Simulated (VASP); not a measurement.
# PbSe2 (R-3m) in VASP: notebook, part 2 of 2

VASP 6.6.1. The steps go on from the part before.

### Step 5. Single point, PBE

Contents of INCAR:

```
ALGO = Normal
EDIFF = 1E-6
ENCUT = 500
GGA = PE
GGA_COMPAT = F
ISIF = 2
ISMEAR = -1
LASPH = T
LCHARG = F
LREAL = F
LWAVE = F
NBANDS = 20
NELM = 120
PREC = Accurate
SIGMA = 0.02
```

Contents of KPOINTS:

```
Automatic mesh
0
Gamma
  6 6 6
  0.5 0.5 0.5
```

Contents of POSCAR:

```
PbSe2
1.0
    2.0150468078      1.1633878169      5.7137171036
   -2.0150468078      1.1633878169      5.7137171036
    0.0000000000     -2.3267756338      5.7137171036
Pb Se
1 2
Direct
    0.0000000000      0.0000000000      0.0000000000
    0.2362761235      0.2362761235      0.2362761235
    0.7637238765      0.7637238765      0.7637238765
```

Potentials or basis: VASP PAW PBE potentials, release 64 (Pb_d, Se).

Started as:

```console
cat potpaw_PBE.64/Pb_d/POTCAR potpaw_PBE.64/Se/POTCAR > POTCAR
mpirun -np 1 vasp_std > vasp.out
```

OUTCAR:

```text
EDIFF = 1E-6
   ENCUT = 500
   GGA = PE
   ISIF = 2
   ISMEAR = -1
   LASPH = T
   LREAL = F
   NELM = 120
   PREC = Accurate

 ion  position               nearest neighbor table
   1  0.000  0.000  0.000-   3 2.86   2 2.86   3 2.86   3 2.86   2 2.86   2 2.86
   2  0.236  0.236  0.236-   1 2.86   1 2.86   1 2.86
   3  0.764  0.764  0.764-   1 2.86   1 2.86   1 2.86

  LATTYP: Found a trigonal (rhomboedric) cell.
 ALAT       =     6.1693150341
 COS(alpha) =     0.7866334291

  Lattice vectors:

 A1 = (   2.0150468078,   1.1633878169,   5.7137171036)
 A2 = (  -2.0150468078,   1.1633878169,   5.7137171036)
 A3 = (   0.0000000000,  -2.3267756338,   5.7137171036)

Analysis of symmetry for initial positions (statically):
=====================================================================
 Subroutine PRICEL returns:
 Original cell was already a primitive cell.

 Routine SETGRP: Setting up the symmetry group for a
 trigonal (rhombohedral) supercell.

 Subroutine GETGRP returns: Found 12 space group operations
 (whereof 12 operations were pure point group operations)
 out of a pool of 12 trial point group operations.

The static configuration has the point symmetry D_3d.

Analysis of symmetry for dynamics (positions and initial velocities):
=====================================================================
 Subroutine PRICEL returns:
 Original cell was already a primitive cell.

 Routine SETGRP: Setting up the symmetry group for a
 trigonal (rhombohedral) supercell.

 Subroutine GETGRP returns: Found 12 space group operations
 (whereof 12 operations were pure point group operations)
 out of a pool of 12 trial point group operations.

The dynamic configuration has the point symmetry D_3d.

 Subroutine INISYM returns: Found 12 space group operations
[... 106 lines left out ...]
   ISYM   =      2    0-nonsym 1-usesym 2-fastsym
   POTIM  = 0.5000    time-step for ionic-motion
   TEBEG  =    0.0;   TEEND  =   0.0 temperature during run
   PSTRESS=    0.0 pullay stress
   NELECT =      26.0000    total number of electrons
   NUPDOWN=      -1.0000    fix difference up-down
   EMIN   =  10.00;   EMAX   =-10.00  energy-range for DOS
   EFERMI =   0.00;   METHOD = LEGACY
   ISMEAR =    -1;   SIGMA  =   0.02  broadening in eV -4-tet -1-fermi 0-gaus
   EFERMI_NEDOS =   21; number of points for ismear=-14 and -15
   IALGO  =     38    algorithm
   IMIX   =      4    mixing-type and parameters
     AMIX     =   0.40;   BMIX     =  1.00
     AMIX_MAG =   1.60;   BMIX_MAG =  1.00
  volume/ion in A,a.u.               =      26.79       180.78
  Fermi-wavevector in a.u.,A,eV,Ry     =   1.123844  2.123757 17.184506  1.263026
  Thomas-Fermi vector in A             =   2.260513
   LORBIT       =      0    0 simple, 1 ext, 2 COOP (PROOUT), +10 PAW based schemes
   GGA     = PE    functional components
   LHFCALC =     F    Hartree Fock is set to
   AEXX    =    0.0000 exact exchange contribution
   IVDW    =     0    specifies the selected vdW correction
   LEPSILON=     F    determine dielectric tensor
   LRPA    =     F    only Hartree local field effects (RPA)
 non-spin polarized calculation
  energy-cutoff  :      500.00
  volume of cell :       80.37
 maximum number of plane-waves:      2076
 NGX is ok and might be reduce to    48
   NGX = 23   NGY = 23   NGZ = 23

 number of electron      26.0000001 magnetization

 Free energy of the ion-electron system (eV)
  ---------------------------------------------------
  ext. energy  EPLUGINS =         0.00000000
  ---------------------------------------------------
  free energy    TOTEN  =       -10.64464663 eV

  energy without entropy =      -10.64106106  energy(sigma->0) =      -10.64285385

 E-fermi :   4.2328     XC(G=0):  -9.5687

 val. band max:        4.2293714587   @ k =   0.4167   0.4167   0.0833
 cond. band min:       4.2610798997   @ k =  -0.2500  -0.2500   0.0833
 fundamental gap:      0.0317084410
 Fermi energy:         4.2328470174

 k-point     1 :       0.0833    0.0833    0.0833
  band No.  band energies     occupation
      1     -12.3889      2.00000
      2     -12.3889      2.00000
      3     -12.3432      2.00000
      4     -12.3114      2.00000
      5     -12.3114      2.00000
      6      -9.6069      2.00000
[... 541 lines left out ...]
     19      11.4564      0.00000
     20      13.3598      0.00000

 [... further k-points ...]
[... 5 lines left out ...]
  --------------------------------------------------------------------------------------
  -------------------------------------------------------------------------------------
  Total        1.3588384      1.3588384      1.2371880      0.0000000      0.0000000      0.0000000
  in kB       27.0893604     27.0893604     24.6641784      0.0000000      0.0000000      0.0000000
  external PRESSURE =      26.2809664 kB  Pullay stress =       0.0000000 kB

 VOLUME and BASIS-vectors are now :
 -----------------------------------------------------------------------------
  energy-cutoff  :      500.00
  volume of cell :       80.37
      direct lattice vectors                 reciprocal lattice vectors
     2.015046808  1.163387817  5.713717104     0.248133194  0.143259766  0.058339138
    -2.015046808  1.163387817  5.713717104    -0.248133194  0.143259766  0.058339138
     0.000000000 -2.326775634  5.713717104     0.000000000 -0.286519532  0.058339138

 POSITION                                       TOTAL-FORCE (eV/Angst)
 -----------------------------------------------------------------------------------
      0.00000      0.00000      0.00000         0.000000      0.000000      0.000000
      0.00000      0.00000      4.05004        -0.000000      0.000000     -0.279321
      0.00000      0.00000     13.09111        -0.000000     -0.000000      0.279321
 -----------------------------------------------------------------------------------
    total drift:                               -0.000000     -0.000000     -0.000000

  FREE ENERGIE OF THE ION-ELECTRON SYSTEM (eV)
  ---------------------------------------------------
  free  energy   TOTEN  =       -10.6446466328 eV

  energy  without entropy=      -10.6410610647  energy(sigma->0) =      -10.64285385
```

OSZICAR:

```text
N       E                     dE             d eps       ncg     rms          rms(c)
DAV:   1     0.216023860951E+03    0.21602E+03   -0.11548E+04  1132   0.123E+03
DAV:   2     0.845092916755E+01   -0.20757E+03   -0.20070E+03  1168   0.321E+02
DAV:   3    -0.101926710045E+02   -0.18644E+02   -0.18263E+02  1460   0.103E+02
DAV:   4    -0.108053796827E+02   -0.61271E+00   -0.61038E+00  1300   0.190E+01
DAV:   5    -0.108245439517E+02   -0.19164E-01   -0.19161E-01  1604   0.371E+00    0.366E+00
DAV:   6    -0.106468357965E+02    0.17771E+00   -0.43383E-01  1696   0.731E+00    0.230E+00
DAV:   7    -0.106429215981E+02    0.39142E-02   -0.86516E-02  1320   0.186E+00    0.931E-01
DAV:   8    -0.106442981107E+02   -0.13765E-02   -0.83496E-03  1328   0.928E-01    0.161E-01
DAV:   9    -0.106446185871E+02   -0.32048E-03   -0.11280E-03  1300   0.260E-01    0.586E-02
DAV:  10    -0.106446277508E+02   -0.91637E-05   -0.11298E-04  1300   0.696E-02    0.219E-02
DAV:  11    -0.106446471827E+02   -0.19432E-04   -0.29796E-05  1264   0.372E-02    0.155E-02
DAV:  12    -0.106446466328E+02    0.54990E-06   -0.18350E-06  1176   0.125E-02
   1 F= -.10644647E+02 E0= -.10642854E+02  d E =-.358557E-02
```

Run time: 70 s. Hardware: 1 thread of Intel Xeon 8481C, shared host; peak memory 0.33 GiB.

Results:

- Free energy: -10.6446 eV
- Pressure: 2.6 GPa
- Largest force: 0.279 eV/Å
- Band gap on the k mesh: zero (bands 13 and 14 overlap by 0.37 eV)

Forces in eV/Å, atoms in the order of the input:
```
Pb   0.000  0.000  0.000
Se   0.000  0.000 -0.279
Se   0.000  0.000  0.279
```

Levels at points of the mesh, in eV from the Fermi level:
```csv
k point,band 11,band 12,band 13,band 14,band 15,band 16
"(0.08, 0.08, 0.08)",-0.97,-0.63,-0.63,-0.03,2.88,3.96
```

Caveat: semilocal functionals underestimate gaps, and a narrow one can read as zero; spin-orbit coupling is left out, which moves the levels of the heavy elements.

### Step 6. The runs side by side

| level | k mesh | cutoff (eV) | smearing | gap on the mesh (eV) | pressure (GPa) | largest force (eV/Å) |
| --- | --- | --- | --- | --- | --- | --- |
| PBE | 6 × 6 × 6 | 500 | fermi-dirac 0.5 eV | none | 5.2 | 0.60 |
| r2SCAN | 6 × 6 × 6 | 550 | fermi-dirac 0.02 eV | none | 1.1 | - |
| PBE | 6 × 6 × 6 | 500 | methfessel-paxton 0.05 eV | none | 2.6 | 0.31 |
| PBE | 6 × 6 × 6, shifted | 500 | fermi-dirac 0.02 eV | none | 2.6 | 0.28 |

Alike in all rows: task single point; potentials or basis VASP PAW PBE potentials, release 64 (Pb_d, Se); no spin polarisation; cell as given.

The pressure there spans 1.1 GPa (r2SCAN) to 5.2 GPa (PBE); a positive pressure means that this level wants a larger cell, a negative one a smaller.

Caveats: semilocal functionals underestimate gaps, and a narrow one can read as zero; spin-orbit coupling is left out, which moves the levels of the heavy elements; the cell stands under pressure (at least some runs); so wide a smearing shifts energies and pressures (at least some runs); the PAW data sets were made with another functional, which shifts forces and pressure a little (at least some runs).

Absolute energies hang on the potentials; compare differences alone.

The gap in the log of VASP goes by the Fermi energy; the results here count the filled bands.